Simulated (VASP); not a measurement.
# Ir in VASP: a series of runs

Runs on Ir. Level: LDA. Tasks: relaxation of the atoms, single point.

Program: VASP 6.6.1. These are calculated values, not measurements. Logs are shortened: lines on timing, memory, paths and dates and some standing lists are left out, and cuts for length are marked.

## Step 1: The cell of the first run

The cell holds a slab with vacuum, 3 atoms: a = 2.695 Å, b = 2.695 Å, c = 18.400 Å, α = 90.00°, β = 90.00°, γ = 120.00°.

## Step 2: Relaxation of the atoms, LDA

File INCAR:

```
ALGO     = Normal         # electronic algorithm
DIPOL    = 0.5 0.5 0.500
EDIFF    = 1E-7           # SCF threshold, eV
EDIFFG   = -0.03          # ionic threshold
ENCUT    = 450            # plane-wave cutoff, eV
GGA_COMPAT= F            
IBRION   = 2              # ionic algorithm
IDIPOL   = 3            
ISIF     = 2              # what is computed and relaxed
ISMEAR   = 0              # smearing method
LASPH    = T              # aspherical terms in the spheres
LCHARG   = F              # write CHGCAR
LDIPOL   = T            
LREAL    = F              # projectors in reciprocal space
LWAVE    = F              # write WAVECAR
NELM     = 120            # most SCF steps
NELMDL   = -8           
NELMIN   = 4            
NSW      = 70             # ionic steps
PREC     = Accurate       # precision mode
SIGMA    = 0.1            # smearing width, eV
```

File KPOINTS:

```
k-points
0
Gamma
  12 12 1
```

File POSCAR:

```
Ir
1.0
    2.6946510889      0.0000000000      0.0000000000
   -1.3473255444      2.3336362973      0.0000000000
    0.0000000000      0.0000000000     18.4003468017
Ir
3
Selective dynamics
Direct
    0.6666666667      0.3333333333      0.3804276123  F F F
    0.3333333333      0.6666666667      0.5000000000  T T T
    0.0000000000      0.0000000000      0.6195723877  T T T
```

Potentials or basis: VASP PAW LDA potentials, release 64 (Ir_sv_GW).

Started as:

```bash
$ cat potpaw_LDA.64/Ir_sv_GW/POTCAR > POTCAR
$ mpirun -np 1 vasp_std > vasp.out
```

OUTCAR:

```text
EDIFF = 1E-7
   EDIFFG = -0.03
   ENCUT = 450
   IBRION = 2
   ISIF = 2
   ISMEAR = 0
   LASPH = T
   LREAL = F
   NELM = 120
   NELMDL = -8
   NELMIN = 4
   NSW = 70
   PREC = Accurate

 ion  position               nearest neighbor table
   1  0.667  0.333  0.380-   2 2.69   2 2.69   2 2.69
   2  0.333  0.667  0.500-   3 2.69   1 2.69   1 2.69   3 2.69   3 2.69   1 2.69
   3  0.000  0.000  0.620-   2 2.69   2 2.69   2 2.69

  LATTYP: Found a hexagonal cell.
 ALAT       =     2.6946510889
 C/A-ratio  =     6.8284709948

  Lattice vectors:

 A1 = (   2.6946510889,   0.0000000000,   0.0000000000)
 A2 = (  -1.3473255444,   2.3336362973,   0.0000000000)
 A3 = (   0.0000000000,   0.0000000000,  18.4003468017)

Analysis of symmetry for initial positions (statically):
=====================================================================
 Subroutine PRICEL returns:
 Original cell was already a primitive cell.

 Routine SETGRP: Setting up the symmetry group for a
 hexagonal supercell.

 Subroutine GETGRP returns: Found 12 space group operations
 (whereof  6 operations were pure point group operations)
 out of a pool of 24 trial point group operations.

The static configuration has the point symmetry C_3v.
 The point group associated with its full space group is D_3d.

Analysis of symmetry for dynamics (positions and initial velocities):
=====================================================================
 Subroutine PRICEL returns:
 Original cell was already a primitive cell.

 Routine SETGRP: Setting up the symmetry group for a
 hexagonal supercell.

 Subroutine GETGRP returns: Found 12 space group operations
 (whereof  6 operations were pure point group operations)
 out of a pool of 24 trial point group operations.

The dynamic configuration has the point symmetry C_3v.
 The point group associated with its full space group is D_3d.

Analysis of constrained symmetry for selective dynamics:
=====================================================================
 Subroutine PRICEL returns:
 Original cell was already a primitive cell.

 Routine SETGRP: Setting up the symmetry group for a
 hexagonal supercell.

 Subroutine GETGRP returns: Found  6 space group operations
 (whereof  6 operations were pure point group operations)
 out of a pool of 24 trial point group operations.

The constrained configuration has the point symmetry C_3v.

 Subroutine INISYM returns: Found  6 space group operations
 (whereof  6 operations are pure point group operations),
 and found     1 'primitive' translations

----------------------------------------------------------------------------------------

                                     Primitive cell

  volume of cell :     115.7076

  direct lattice vectors                    reciprocal lattice vectors
     2.694651089  0.000000000  0.000000000     0.371105559  0.214257895  0.000000000
    -1.347325544  2.333636297  0.000000000     0.000000000  0.428515789  0.000000000
     0.000000000  0.000000000 18.400346802     0.000000000  0.000000000  0.054346802

  length of vectors
     2.694651089  2.694651089 18.400346802     0.428515789  0.428515789  0.054346802

  position of ions in fractional coordinates (direct lattice)
     0.666666667  0.333333333  0.380427612
     0.333333333  0.666666667  0.500000000
     0.000000000  0.000000000  0.619572388

  ion indices of the primitive-cell ions
   primitive index   ion index
                 1           1
                 2           2
                 3           3

----------------------------------------------------------------------------------------

 KPOINTS: k-points

Automatic generation of k-mesh.
 Grid dimensions read from file:
 generate k-points for:   12   12    1

 Generating k-lattice:

  Cartesian coordinates                     Fractional coordinates (reciprocal lattice)
     0.030925463  0.017854825  0.000000000     0.083333333  0.000000000  0.000000000
     0.000000000  0.035709649  0.000000000     0.000000000  0.083333333  0.000000000
     0.000000000  0.000000000  0.054346802     0.000000000  0.000000000  1.000000000

  Length of vectors
     0.035709649  0.035709649  0.054346802

  Shift w.r.t. Gamma in fractional coordinates (k-lattice)
     0.000000000  0.000000000  0.000000000

 Subroutine IBZKPT returns following result:
 ===========================================

 Found     19 irreducible k-points:

 Following reciprocal coordinates:
            Coordinates               Weight
  0.000000  0.000000  0.000000      1.000000
  0.083333  0.000000  0.000000      6.000000
  0.166667  0.000000  0.000000      6.000000
  0.250000  0.000000  0.000000      6.000000
  0.333333  0.000000  0.000000      6.000000
  0.416667 -0.000000  0.000000      6.000000
[... 11 lines left out ...]
  0.333333  0.250000  0.000000     12.000000
  0.333333  0.333333  0.000000      2.000000
   k-points           NKPTS =     19   k-points in BZ     NKDIM =     19   number of bands    NBANDS=     30
   number of dos      NEDOS =    301   number of ions     NIONS =      3
   total plane-waves  NPLWV =  51200
   dimension x,y,z NGX =    20 NGY =   20 NGZ =  128
   dimension x,y,z NGXF=    40 NGYF=   40 NGZF=  256
   ions per type =               3
   NGX,Y,Z   is equivalent  to a cutoff of  12.34, 12.34, 11.56 a.u.
   NGXF,Y,Z  is equivalent  to a cutoff of  24.68, 24.68, 23.13 a.u.
 SYSTEM =  unknown system
   PREC   = accura    normal or accurate (medium, high low for compatibility)
   ISTART =      0    job   : 0-new  1-cont  2-samecut
   ICHARG =      2    charge: 1-file 2-atom 10-const
   ISPIN  =      1    spin polarized calculation?
   LNONCOLLINEAR =      F non collinear calculations
   LSORBIT =      F    spin-orbit coupling
   LASPH  =      T    aspherical Exc in radial PAW
   ENCUT  =  450.0 eV  33.07 Ry    5.75 a.u.   4.66  4.66 31.83*2*pi/ulx,y,z
   NELM   =    120;   NELMIN=  4; NELMDL= -8     # of ELM steps
   EDIFF  = 0.1E-06   stopping-criterion for ELM
   LREAL  =      F    real-space projection
   EDIFFG = -.3E-01   stopping-criterion for IOM
   NSW    =     70    number of steps for IOM
   IBRION =      2    ionic relax: 0-MD 1-quasi-New 2-CG
   NFREE  =      1    steps in history (QN), initial steepest desc. (CG)
   ISIF   =      2    stress and relaxation
   ISYM   =      2    0-nonsym 1-usesym 2-fastsym
   POTIM  = 0.5000    time-step for ionic-motion
   TEBEG  =    0.0;   TEEND  =   0.0 temperature during run
   PSTRESS=    0.0 pullay stress
   NELECT =      51.0000    total number of electrons
   NUPDOWN=      -1.0000    fix difference up-down
   EMIN   =  10.00;   EMAX   =-10.00  energy-range for DOS
   EFERMI =   0.00;   METHOD = LEGACY
   ISMEAR =     0;   SIGMA  =   0.10  broadening in eV -4-tet -1-fermi 0-gaus
   EFERMI_NEDOS =   21; number of points for ismear=-14 and -15
   IALGO  =     38    algorithm
   IMIX   =      4    mixing-type and parameters
     AMIX     =   0.40;   BMIX     =  1.00
     AMIX_MAG =   1.60;   BMIX_MAG =  1.00
  volume/ion in A,a.u.               =      38.57       260.28
  Fermi-wavevector in a.u.,A,eV,Ry     =   1.245884  2.354380 21.119334  1.552227
  Thomas-Fermi vector in A             =   2.380086
   LORBIT       =      0    0 simple, 1 ext, 2 COOP (PROOUT), +10 PAW based schemes
   GGA     = CA    functional components
   LHFCALC =     F    Hartree Fock is set to
   AEXX    =    0.0000 exact exchange contribution
   IVDW    =     0    specifies the selected vdW correction
   LEPSILON=     F    determine dielectric tensor
   LRPA    =     F    only Hartree local field effects (RPA)
 conjugate gradient relaxation of ions
 non-spin polarized calculation
 Gauss-broadening in eV      SIGMA  =   0.10
  energy-cutoff  :      450.00
  volume of cell :      115.71
 maximum number of plane-waves:      2547
 NGX is ok and might be reduce to    20

--------------------------------------- Ionic step        1  -------------------------------------------

 number of electron      51.0000000 magnetization

 Free energy of the ion-electron system (eV)
  ---------------------------------------------------
  ext. energy  EPLUGINS =         0.00000000
  ---------------------------------------------------
  free energy    TOTEN  =       -30.41790990 eV

  energy without entropy =      -30.39603776  energy(sigma->0) =      -30.40697383

------------------------ aborting loop because EDIFF is reached ----------------------------------------

  FORCE on cell =-STRESS in cart. coord.  units (eV):
  Direction    XX          YY          ZZ          XY          YZ          ZX
  --------------------------------------------------------------------------------------
  -------------------------------------------------------------------------------------
  Total       -5.2915903     -5.2915903     -3.9374396     -0.0000000      0.0000000      0.0000000
  in kB      -73.2714984    -73.2714984    -54.5208690     -0.0000000      0.0000000      0.0000000
  external PRESSURE =     -67.0212886 kB  Pullay stress =       0.0000000 kB
[... 129 lines left out ...]
  FREE ENERGIE OF THE ION-ELECTRON SYSTEM (eV)
  ---------------------------------------------------
  free  energy   TOTEN  =       -30.4539488130 eV

  energy  without entropy=      -30.4336406123  energy(sigma->0) =      -30.44379471

 dipolmoment           0.000000      0.000000     -0.028424 electrons x Angstroem

--------------------------------------- Ionic step        5  -------------------------------------------

 number of electron      51.0000000 magnetization

 dipolmoment           0.000000      0.000000      0.000003 electrons x Angstroem

 Free energy of the ion-electron system (eV)
  ---------------------------------------------------
  ext. energy  EPLUGINS =         0.00000000
  ---------------------------------------------------
  free energy    TOTEN  =       -30.45959938 eV

  energy without entropy =      -30.43992598  energy(sigma->0) =      -30.44976268

 E-fermi :   1.0486     XC(G=0):  -6.4448

 val. band max:        1.0105119446   @ k =   0.3333   0.0833   0.0000
 cond. band min:       1.1073338453   @ k =   0.3333   0.0000   0.0000
 fundamental gap:      0.0968219007
 Fermi energy:         1.0485607621

 k-point     1 :       0.0000    0.0000    0.0000
  band No.  band energies     occupation
      1     -91.6568      2.00000
      2     -91.0079      2.00000
      3     -91.0060      2.00000
      4     -48.9886      2.00000
      5     -48.4422      2.00000
      6     -48.4422      2.00000
[... 616 lines left out ...]
     29       7.1026      0.00000
     30       7.1027      0.00000

------------------------ aborting loop because EDIFF is reached ----------------------------------------

 vacuum level on the upper side and lower side of the slab       (xc-potential included)        -0.179        -0.164

  FORCE on cell =-STRESS in cart. coord.  units (eV):
  Direction    XX          YY          ZZ          XY          YZ          ZX
  --------------------------------------------------------------------------------------
  -------------------------------------------------------------------------------------
  Total       -4.1392084     -4.1392084     -0.8485774     -0.0000000      0.0000000      0.0000000
  in kB      -57.3147168    -57.3147168    -11.7500667     -0.0000000      0.0000000      0.0000000
  external PRESSURE =     -42.1265001 kB  Pullay stress =       0.0000000 kB

 VOLUME and BASIS-vectors are now :
 -----------------------------------------------------------------------------
  energy-cutoff  :      450.00
  volume of cell :      115.71
      direct lattice vectors                 reciprocal lattice vectors
     2.694651089  0.000000000  0.000000000     0.371105559  0.214257895  0.000000000
    -1.347325544  2.333636297  0.000000000     0.000000000  0.428515789  0.000000000
     0.000000000  0.000000000 18.400346802     0.000000000  0.000000000  0.054346802
[... 9 lines left out ...]
  FREE ENERGIE OF THE ION-ELECTRON SYSTEM (eV)
  ---------------------------------------------------
  free  energy   TOTEN  =       -30.4595993785 eV

  energy  without entropy=      -30.4399259804  energy(sigma->0) =      -30.44976268

 reached required accuracy - stopping structural energy minimisation

 vacuum level on the upper side and lower side of the slab         6.550         6.555
```

Run time: 6 min. Hardware: 1 thread of Intel Xeon Platinum 8375C at 2.90GHz (Ice Lake), shared host; peak memory 0.2 GiB.

Results:

* Free energy: -30.4596 eV
* Energy gained by relaxing: 13.9 meV/atom
* Ionic steps: 5
* Band gap on the k mesh: zero (an odd number of electrons rules out a gap without spin polarisation)

Step by step:
```csv
step,energy change (eV),largest force on free atoms (eV/Å),pressure (GPa)
1,0.0000,0.7040,-6.70
2,-0.0181,0.3532,-5.99
3,-0.0235,0.6174,-5.30
4,-0.0360,0.3553,-4.83
5,-0.0417,0.0016,-4.21
```

Final structure:
```xyz
3
Lattice="2.6947 0.0000 0.0000 -1.3473 2.3336 0.0000 0.0000 0.0000 18.4003" Properties=species:S:1:pos:R:3 pbc="T T T"
Ir    1.3473    0.7779    7.0000
Ir    0.0000    1.5558    9.1432
Ir    0.0000    0.0000   11.2865
```

Levels at points of the mesh, in eV from the Fermi level:
| k point | band 22 | band 23 | band 24 | band 25 | band 26 | band 27 | band 28 | band 29 |
| --- | --- | --- | --- | --- | --- | --- | --- | --- |
| (0.00, 0.00, 0.00) | -3.03 | -3.03 | -1.26 | -1.16 | -1.16 | -0.37 | -0.37 | 0.27 |
| (0.50, 0.00, 0.00) | -1.20 | 0.39 | 0.59 | 0.96 | 1.03 | 1.61 | 1.70 | 3.32 |

Caveat: spin-orbit coupling is left out, which moves the levels of the heavy elements.

(Continued in part 2 of 2.)

The gap in the log of VASP goes by the Fermi energy; the results here count the filled bands.